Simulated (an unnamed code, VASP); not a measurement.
## Al3SbP2 in VASP and in the unnamed code

File INCAR:

```
  PREC = Accurate
  ENCUT = 520
  EDIFF = 1E-6
  ISMEAR = 0
  SIGMA = 0.01
  LREAL = F
  LASPH = T
  NELM = 100
  ALGO = Normal
  ISIF = 2
  LWAVE = F
  LCHARG = F
  GGA = PE
  NBANDS = 21
```

KPOINTS

```
Automatic mesh
0
Gamma
  8 8 8
```

POSCAR

```
Al3SbP2
1.0
   -1.9881392565      1.9881392565      8.4322007131
    1.9881392565     -1.9881392565      8.4322007131
    1.9881392565      1.9881392565     -8.4322007131
P Al Sb
2 3 1
Direct
    0.1734243655      0.1734243655      0.0000000000
    0.8265756345      0.8265756345      0.0000000000
    0.7500000000      0.2500000000      0.5000000000
    0.4035406610      0.9035406610      0.5000000000
    0.0964593390      0.5964593390      0.5000000000
    0.5000000000      0.5000000000      0.0000000000
```

Input for the unnamed code:

```yaml
crystal:
  lattice:
    - [-1.9881392565, 1.9881392565, 8.4322007131]
    - [1.9881392565, -1.9881392565, 8.4322007131]
    - [1.9881392565, 1.9881392565, -8.4322007131]
  atoms:
    - { symbol: P, position: [0.1734243655, 0.1734243655, 0.0] }
    - { symbol: Al, position: [0.75, 0.25, 0.5] }
    - { symbol: P, position: [0.8265756345, 0.8265756345, 0.0] }
    - { symbol: Al, position: [0.403540661, 0.903540661, 0.5] }
    - { symbol: Sb, position: [0.5, 0.5, 0.0] }
    - { symbol: Al, position: [0.096459339, 0.596459339, 0.5] }
kpoints:
  mp_grid: { grid: [8, 8, 8] }
hamiltonian:
  xc: pbe
scf:
  occupations: { method: fixed }
  n_extra_bands: 5
output:
  forces: true
  stress: true
  eigenvalues: true
```

Alike in both runs: task single point; functional PBE; k mesh 8 × 8 × 8; no spin polarisation.

|  | VASP | unnamed code |
| --- | --- | --- |
| version | VASP 6.6.1 | unnamed code |
| potentials or method | VASP PAW PBE potentials, release 64 (P, Al, Sb) | plane waves, PAW |
| plane-wave cutoff (eV) | 520 | 420 |
| occupations | gaussian, width 0.01 eV | fixed |
| valence electrons in the cell | 24 | 34 |

```csv
,VASP,unnamed code,unnamed code less VASP
gap on the k mesh at the Fermi level (eV),0.94,0.95,+0.010
pressure (GPa),5.0,4.9,-0.09
rms of the force components (eV/Å),0.045,0.028,-0.0171
```

VASP's potentials hold 24 valence electrons a cell and the unnamed code's 34, so a difference there can come from the potentials and not from the codes.

Neither program's run includes spin-orbit coupling.

Run times:

- unnamed code: 13 s of wall time on 2 threads of an Intel Xeon Platinum 8259CL (Skylake/Cascade Lake), started by `dft run input.yaml --threads 2 --pin off --max-ram 3686MiB --backend cpu --events-out ev --progress --plain --runs-dir out`.

Each time is that of a single run on a shared host, so it is rough. A run may also have computed things that aren't shown. The unnamed code was a development build. These times show the scale of the cost.
